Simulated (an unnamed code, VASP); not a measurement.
**Rb: VASP beside the unnamed code**

```
Rb
1.0
     0.00000    4.26560    4.26560
     4.26560    0.00000    4.26560
     4.26560    4.26560    0.00000
Rb
2
Direct
  0.87500 0.87500 0.87500
  0.12500 0.12500 0.12500
```

Change from the starting cell: volume scaled by 0.55, LAPW.

Alike in both runs: task single point; functional PBE; k mesh 7 × 7 × 7; occupations fermi-dirac, width 0.08 eV; no spin polarisation.

|  | VASP | unnamed code |
| --- | --- | --- |
| version | VASP 6.6.1 | unnamed code |
| potentials or method | VASP PAW PBE potentials, release 64 (Rb_sv), cutoff 520 eV | all-electron LAPW, scalar-relativistic |

|  | VASP | unnamed code | unnamed code less VASP |
| --- | --- | --- | --- |
| pressure (GPa) | 1.5 | 1.5 | 0.00 |

The unnamed code ran all-electron here, and VASP with PAW potentials.

Cost of the runs:

- unnamed code: 4.6 s of wall time on 1 thread of an Arm Neoverse V1, started by `dft run input.yaml --threads 1 --pin off --max-ram 2048MiB --backend cpu --events-out ev --progress --plain --runs-dir out`.

Each run was timed once on a shared host, so it is rough. A time includes anything else that the run computed. The unnamed code was a development build.
